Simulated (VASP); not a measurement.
Wanted: the native input for a VASP 6.6.1 run.

```
Task                   : single point
Functional             : r2SCAN
Potentials or basis    : VASP PAW PBE potentials, release 64 (Fr_sv, I)
Cutoff                 : 550 eV
k mesh                 : 6 × 6 × 6
Occupations            : gaussian, width 0.05 eV
Spin                   : no spin polarisation
Dipole correction      : no
Further INCAR settings : ALGO = Normal; EDIFF = 1e-06; NBANDS = 15
```

The system is FrI.

```xyz
2
Lattice="0.0000 3.9968 3.9968 3.9968 0.0000 3.9968 3.9968 3.9968 0.0000" Properties=species:S:1:pos:R:3 pbc="T T T"
Fr    3.9968    3.9968    3.9968
I     0.0000    0.0000    0.0000
```

These files were run (other wordings do the same):

POSCAR

```
FrI
1.0
    0.0000000000      3.9968042104      3.9968042104
    3.9968042104      0.0000000000      3.9968042104
    3.9968042104      3.9968042104      0.0000000000
Fr I
1 1
Direct
    0.5000000000      0.5000000000      0.5000000000
    0.0000000000      0.0000000000      0.0000000000
```

INCAR.step1

```
SYSTEM = FrI
ALGO = Normal
EDIFF = 1E-5
ENCUT = 550
GGA = PE
GGA_COMPAT = .False.
ISMEAR = 0
LASPH = .True.
LCHARG = .False.
LREAL = .False.
LWAVE = .True.
NBANDS = 15
NELM = 120
PREC = Accurate
SIGMA = 0.05
```

INCAR.step2

```
SYSTEM = FrI
ALGO = Normal
EDIFF = 1E-6
ENCUT = 550
GGA_COMPAT = .False.
ISIF = 2
ISMEAR = 0
ISTART = 1
LASPH = .True.
LCHARG = .False.
LMIXTAU = .True.
LREAL = .False.
LWAVE = .False.
METAGGA = R2SCAN
NBANDS = 15
NELM = 120
PREC = Accurate
SIGMA = 0.05
```

KPOINTS

```
k-points
0
Gamma
  6 6 6
  0 0 0
```

Potentials or basis: VASP PAW PBE potentials, release 64 (Fr_sv, I).

The run is started by

```bash
$ cat potpaw_PBE.64/Fr_sv/POTCAR potpaw_PBE.64/I/POTCAR > POTCAR
$ cp INCAR.step1 INCAR
$ mpirun -np 1 vasp_std > vasp.out
$ cp INCAR.step2 INCAR
$ mpirun -np 1 vasp_std > vasp.out
```

It gave:

```
Pressure               : -0.2 GPa
Band gap on the k mesh : 4.06 eV
```

Caveat: the PAW data sets were made with another functional, which shifts forces and pressure a little; spin-orbit coupling is left out, which moves the levels of the heavy elements.

Run time: 2.7 min on 1 thread of Intel Xeon 8259CL, on a shared host, peak memory 0.39 GiB.
